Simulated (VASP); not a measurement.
A run of VASP 6.6.1:

INCAR

```
PREC = Accurate
ENCUT = 600
EDIFF = 1E-8
ISMEAR = 0
SIGMA = 0.01
LREAL = False
LASPH = True
NELM = 120
ALGO = Normal
ISIF = 2
LWAVE = False
LCHARG = False
GGA = PE
IVDW = 12
IBRION = 6
NFREE = 2
POTIM = 0.015
NSW = 1
GGA_COMPAT = False
```

File KPOINTS:

```
Automatic mesh
0
Gamma
  12 12 12
```

The input POSCAR:

```
BN
1.0
    0.0000000000      3.3394821732      2.1688319118
    1.2538424683      0.0000000000      2.1688319118
    1.2538424683      3.3394821732      0.0000000000
B N
1 1
Direct
    0.0001068737      0.0001068737      0.9998931263
    0.6665931163      0.6665931163      0.3334068837
```

Potentials or basis: VASP PAW PBE potentials, release 64 (B, N).

Command:

```sh
$ cat potpaw_PBE.64/B/POTCAR potpaw_PBE.64/N/POTCAR > POTCAR
$ mpirun -np 1 vasp_std > vasp.out
```

Hardware: 1 thread of Intel Xeon 8259CL, on a shared host.

**Question.** Estimate the wall time of this run.

**Answer.** It took 14 min on 1 thread of Intel Xeon 8259CL (shared host), peak memory 0.35 GiB. Counts: scf iterations 112, k points 280.
